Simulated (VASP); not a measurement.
# Zr2BeMo3 (P-3m1) in VASP: single point with PBE

Aim: the single point of Zr2BeMo3 with PBE.

All numbers are computed with VASP 6.6.1; they aren't measurements. Logs are shortened: lines on timing, memory, paths and dates and some standing lists are left out, and cuts for length are marked.

## Step 1: The cell of the first run

The structure is trigonal, space group P-3m1 (No. 164). Conventional cell: a = 3.203 Å, b = 3.203 Å, c = 11.414 Å, α = 90.00°, β = 90.00°, γ = 120.00°. Within 3.7 Å of Zr (site symmetry 3m) lie 6 Mo at 2.82 to 2.89 Å and 6 Zr at 3.20 Å. Be (site symmetry -3m) has 6 Mo at 2.29 Å within 3.0 Å. Mo (site symmetry 3m) has 3 Be at 2.29 Å and 3 Zr at 2.89 Å within 3.0 Å. Within 3.7 Å of Mo (site symmetry -3m) lie 6 Zr at 2.82 Å and 6 Mo at 3.20 Å.

The cell was generated, and may not be a known phase.

## Step 2: Single point, PBE

The input, INCAR:

```
ALGO = Normal ; EDIFF = 1E-6
ENCUT = 600 ; GGA = PE
GGA_COMPAT = False ; ISIF = 2
ISMEAR = 0 ; LASPH = True
LCHARG = False ; LREAL = False
LWAVE = False ; NBANDS = 43
NELM = 120 ; PREC = Accurate
SIGMA = 0.2
```

The input, KPOINTS:

```
k-points
0
Gamma
  5 5 2
```

The input, POSCAR:

```
Zr2BeMo3
1.0
    3.2031909805      0.0000000027      0.0000000000
   -1.6015954925      2.7740447609      0.0000000000
    0.0000000000      0.0000000000     11.4144296847
Zr Be Mo
2 1 3
Direct
    0.3333333333      0.6666666667      0.6866062988
    0.6666666667      0.3333333333      0.3133937012
    0.0000000000      0.0000000000      0.0000000000
    0.3333333333      0.6666666667      0.1183750237
    0.6666666667      0.3333333333      0.8816249763
    0.0000000000      0.0000000000      0.5000000000
```

Potentials or basis: VASP PAW PBE potentials, release 64 (Zr_sv, Be, Mo_sv).

On the command line:

```bash
cat potpaw_PBE.64/Zr_sv/POTCAR potpaw_PBE.64/Be/POTCAR potpaw_PBE.64/Mo_sv/POTCAR > POTCAR
mpirun -np 1 vasp_std > vasp.out
```

OUTCAR:

```text
EDIFF = 1E-6
   ENCUT = 600
   GGA = PE
   ISIF = 2
   ISMEAR = 0
   LASPH = True
   LREAL = False
   NELM = 120
   PREC = Accurate

 ion  position               nearest neighbor table
   1  0.333  0.667  0.687-   6 2.82   6 2.82   6 2.82   5 2.89   5 2.89   5 2.89
   2  0.667  0.333  0.313-   6 2.82   6 2.82   6 2.82   4 2.89   4 2.89   4 2.89
   3  0.000  0.000  0.000-   4 2.29   5 2.29   4 2.29   5 2.29   5 2.29   4 2.29
   4  0.333  0.667  0.118-   3 2.29   3 2.29   3 2.29   2 2.89   2 2.89   2 2.89   5 3.27   5 3.27
                             5 3.27
   5  0.667  0.333  0.882-   3 2.29   3 2.29   3 2.29   1 2.89   1 2.89   1 2.89   4 3.27   4 3.27
                             4 3.27
   6  0.000  0.000  0.500-   1 2.82   2 2.82   1 2.82   2 2.82   2 2.82   1 2.82

  LATTYP: Found a hexagonal cell.
 ALAT       =     3.2031909805
 C/A-ratio  =     3.5634558645

  Lattice vectors:

 A1 = (   3.2031909805,   0.0000000027,   0.0000000000)
 A2 = (  -1.6015954925,   2.7740447609,   0.0000000000)
 A3 = (   0.0000000000,   0.0000000000,  11.4144296847)

Analysis of symmetry for initial positions (statically):
=====================================================================
 Subroutine PRICEL returns:
 Original cell was already a primitive cell.

 Routine SETGRP: Setting up the symmetry group for a
 hexagonal supercell.

 Subroutine GETGRP returns: Found 12 space group operations
 (whereof 12 operations were pure point group operations)
 out of a pool of 24 trial point group operations.

The static configuration has the point symmetry D_3d.

Analysis of symmetry for dynamics (positions and initial velocities):
=====================================================================
 Subroutine PRICEL returns:
 Original cell was already a primitive cell.

 Routine SETGRP: Setting up the symmetry group for a
 hexagonal supercell.

 Subroutine GETGRP returns: Found 12 space group operations
 (whereof 12 operations were pure point group operations)
 out of a pool of 24 trial point group operations.

The dynamic configuration has the point symmetry D_3d.

 Subroutine INISYM returns: Found 12 space group operations
 (whereof 12 operations are pure point group operations),
 and found     1 'primitive' translations

----------------------------------------------------------------------------------------

                                     Primitive cell

  volume of cell :     101.4263

  direct lattice vectors                    reciprocal lattice vectors
     3.203190981  0.000000003  0.000000000     0.312188691  0.180242225  0.000000000
    -1.601595492  2.774044761  0.000000000    -0.000000000  0.360484450  0.000000000
     0.000000000  0.000000000 11.414429685     0.000000000  0.000000000  0.087608407

  length of vectors
     3.203190981  3.203190980 11.414429685     0.360484450  0.360484450  0.087608407

  position of ions in fractional coordinates (direct lattice)
     0.333333333  0.666666667  0.686606299
     0.666666667  0.333333333  0.313393701
     0.000000000  0.000000000  0.000000000
     0.333333333  0.666666667  0.118375024
     0.666666667  0.333333333  0.881624976
     0.000000000  0.000000000  0.500000000

  ion indices of the primitive-cell ions
   primitive index   ion index
                 1           1
                 2           2
                 3           3
                 4           4
                 5           5
                 6           6

----------------------------------------------------------------------------------------

 KPOINTS: k-points

Automatic generation of k-mesh.
 Grid dimensions read from file:
 generate k-points for:    5    5    2

 Generating k-lattice:

  Cartesian coordinates                     Fractional coordinates (reciprocal lattice)
     0.062437738  0.036048445  0.000000000     0.200000000  0.000000000  0.000000000
    -0.000000000  0.072096890  0.000000000    -0.000000000  0.200000000  0.000000000
     0.000000000  0.000000000  0.043804203     0.000000000  0.000000000  0.500000000

  Length of vectors
     0.072096890  0.072096890  0.043804203

  Shift w.r.t. Gamma in fractional coordinates (k-lattice)
     0.000000000  0.000000000  0.000000000

 Subroutine IBZKPT returns following result:
 ===========================================

 Found     10 irreducible k-points:

 Following reciprocal coordinates:
            Coordinates               Weight
  0.000000  0.000000  0.000000      1.000000
  0.200000  0.000000  0.000000      6.000000
  0.400000  0.000000  0.000000      6.000000
  0.200000  0.200000  0.000000      6.000000
  0.400000  0.200000  0.000000      6.000000
  0.000000  0.000000  0.500000      1.000000
  0.200000  0.000000  0.500000      6.000000
  0.400000  0.000000  0.500000      6.000000
  0.200000  0.200000  0.500000      6.000000
  0.400000  0.200000  0.500000      6.000000
   k-points           NKPTS =     10   k-points in BZ     NKDIM =     10   number of bands    NBANDS=     43
   number of dos      NEDOS =    301   number of ions     NIONS =      6
   total plane-waves  NPLWV =  75264
   dimension x,y,z NGX =    28 NGY =   28 NGZ =   96
   dimension x,y,z NGXF=    56 NGYF=   56 NGZF=  192
   ions per type =               2   1   3
   NGX,Y,Z   is equivalent  to a cutoff of  14.53, 14.53, 13.98 a.u.
   NGXF,Y,Z  is equivalent  to a cutoff of  29.06, 29.06, 27.96 a.u.
 SYSTEM =  unknown system
   PREC   = accura    normal or accurate (medium, high low for compatibility)
   ISTART =      0    job   : 0-new  1-cont  2-samecut
   ICHARG =      2    charge: 1-file 2-atom 10-const
   ISPIN  =      1    spin polarized calculation?
   LNONCOLLINEAR =      F non collinear calculations
   LSORBIT =      F    spin-orbit coupling
   LASPH  =      T    aspherical Exc in radial PAW
   ENCUT  =  600.0 eV  44.10 Ry    6.64 a.u.   6.40  6.40 22.80*2*pi/ulx,y,z
   NELM   =    120;   NELMIN=  2; NELMDL= -5     # of ELM steps
   EDIFF  = 0.1E-05   stopping-criterion for ELM
   LREAL  =      F    real-space projection
   EDIFFG = 0.1E-04   stopping-criterion for IOM
   NSW    =      0    number of steps for IOM
   IBRION =     -1    ionic relax: 0-MD 1-quasi-New 2-CG
   NFREE  =      0    steps in history (QN), initial steepest desc. (CG)
   ISIF   =      2    stress and relaxation
   ISYM   =      2    0-nonsym 1-usesym 2-fastsym
   POTIM  = 0.5000    time-step for ionic-motion
   TEBEG  =    0.0;   TEEND  =   0.0 temperature during run
   PSTRESS=    0.0 pullay stress
   NELECT =      68.0000    total number of electrons
   NUPDOWN=      -1.0000    fix difference up-down
   EMIN   =  10.00;   EMAX   =-10.00  energy-range for DOS
   EFERMI =   0.00;   METHOD = LEGACY
   ISMEAR =     0;   SIGMA  =   0.20  broadening in eV -4-tet -1-fermi 0-gaus
   EFERMI_NEDOS =   21; number of points for ismear=-14 and -15
   IALGO  =     38    algorithm
   IMIX   =      4    mixing-type and parameters
     AMIX     =   0.40;   BMIX     =  1.00
     AMIX_MAG =   1.60;   BMIX_MAG =  1.00
  volume/ion in A,a.u.               =      16.90       114.08
  Fermi-wavevector in a.u.,A,eV,Ry     =   1.432829  2.707654 27.932738  2.052998
  Thomas-Fermi vector in A             =   2.552414
   LORBIT       =      0    0 simple, 1 ext, 2 COOP (PROOUT), +10 PAW based schemes
   GGA     = PE    functional components
   LHFCALC =     F    Hartree Fock is set to
   AEXX    =    0.0000 exact exchange contribution
   IVDW    =     0    specifies the selected vdW correction
   LEPSILON=     F    determine dielectric tensor
   LRPA    =     F    only Hartree local field effects (RPA)
 non-spin polarized calculation
 Gauss-broadening in eV      SIGMA  =   0.20
  energy-cutoff  :      600.00
  volume of cell :      101.43
 maximum number of plane-waves:      3410
 NGX is ok and might be reduce to    28

 number of electron      68.0000001 magnetization

 Free energy of the ion-electron system (eV)
  ---------------------------------------------------
  ext. energy  EPLUGINS =         0.00000000
  ---------------------------------------------------
  free energy    TOTEN  =       -51.61016250 eV

  energy without entropy =      -51.48510434  energy(sigma->0) =      -51.54763342

 E-fermi :   9.8267     XC(G=0): -12.1060

 val. band max:        9.7970588724   @ k =   0.4000   0.0000   0.5000
 cond. band min:       9.8820903081   @ k =   0.2000   0.0000   0.0000
 fundamental gap:      0.0850314357
 Fermi energy:         9.8266693451

 k-point     1 :       0.0000    0.0000    0.0000
  band No.  band energies     occupation
      1     -50.6050      2.00000
      2     -50.5867      2.00000
      3     -50.4171      2.00000
      4     -38.3074      2.00000
      5     -38.3025      2.00000
      6     -24.7990      2.00000
[... 35 lines left out ...]
     42      12.2897      0.00000
     43      12.3167      0.00000

 k-point     2 :       0.2000    0.0000    0.0000
  band No.  band energies     occupation
      1     -50.5923      2.00000
      2     -50.5770      2.00000
      3     -50.4056      2.00000
      4     -38.2730      2.00000
      5     -38.2699      2.00000
      6     -24.7753      2.00000
[... 35 lines left out ...]
     42      12.1794      0.00000
     43      12.6858      0.00000

 k-point     3 :       0.4000    0.0000    0.0000
  band No.  band energies     occupation
      1     -50.5706      2.00000
      2     -50.5623      2.00000
      3     -50.3869      2.00000
      4     -38.2173      2.00000
      5     -38.2160      2.00000
      6     -24.8366      2.00000
[... 275 lines left out ...]
      6     -24.7801      2.00000
[... 35 lines left out ...]
     42      12.3385      0.00000
     43      12.6171      0.00000

 k-point    10 :       0.4000    0.2000    0.5000
  band No.  band energies     occupation
      1     -50.5628      2.00000
      2     -50.5589      2.00000
      3     -50.3812      2.00000
      4     -38.2000      2.00000
      5     -38.1993      2.00000
      6     -24.8294      2.00000
[... 35 lines left out ...]
     42      13.1400      0.00000
     43      13.5016      0.00000

------------------------ aborting loop because EDIFF is reached ----------------------------------------

  FORCE on cell =-STRESS in cart. coord.  units (eV):
  Direction    XX          YY          ZZ          XY          YZ          ZX
  --------------------------------------------------------------------------------------
  -------------------------------------------------------------------------------------
  Total        0.4219019      0.4219019      0.1783264      0.0000000     -0.0000000      0.0000000
  in kB        6.6645616      6.6645616      2.8169275      0.0000000     -0.0000000      0.0000000
  external PRESSURE =       5.3820169 kB  Pullay stress =       0.0000000 kB

 VOLUME and BASIS-vectors are now :
 -----------------------------------------------------------------------------
  energy-cutoff  :      600.00
  volume of cell :      101.43
      direct lattice vectors                 reciprocal lattice vectors
     3.203190981  0.000000003  0.000000000     0.312188691  0.180242225  0.000000000
    -1.601595492  2.774044761  0.000000000    -0.000000000  0.360484450  0.000000000
     0.000000000  0.000000000 11.414429685     0.000000000  0.000000000  0.087608407

 POSITION                                       TOTAL-FORCE (eV/Angst)
 -----------------------------------------------------------------------------------
     -0.00000      1.84936      7.83722         0.000000     -0.000000     -0.025687
      1.60160      0.92468      3.57721        -0.000000      0.000000      0.025687
      0.00000      0.00000      0.00000        -0.000000      0.000000      0.000000
     -0.00000      1.84936      1.35118         0.000000     -0.000000      0.012841
      1.60160      0.92468     10.06325        -0.000000      0.000000     -0.012841
      0.00000      0.00000      5.70721        -0.000000      0.000000      0.000000
 -----------------------------------------------------------------------------------
    total drift:                               -0.000000     -0.000000      0.000000

  FREE ENERGIE OF THE ION-ELECTRON SYSTEM (eV)
  ---------------------------------------------------
  free  energy   TOTEN  =       -51.6101624974 eV

  energy  without entropy=      -51.4851043418  energy(sigma->0) =      -51.54763342
```

Wall time 75 s (1 thread of Intel Xeon 8481C, shared host); peak memory 0.27 GiB.

What came out:

| Item | Value |
| --- | --- |
| Free energy | -51.6102 eV |
| Pressure | 0.5 GPa |
| Largest force | 0.026 eV/Å |
| Band gap on the k mesh | zero (bands 34 and 35 overlap by 0.83 eV) |

Forces on the atoms (eV/Å):
```
Zr   0.000  0.000 -0.026
Zr   0.000  0.000  0.026
Be   0.000  0.000  0.000
Mo   0.000  0.000  0.013
Mo   0.000  0.000 -0.013
Mo   0.000  0.000  0.000
```

Caveat: the k points lie up to 0.45 Å⁻¹ apart, too coarse for converged energies and pressures of a metal.

The gap in the log of VASP goes by the Fermi energy; the results here count the filled bands.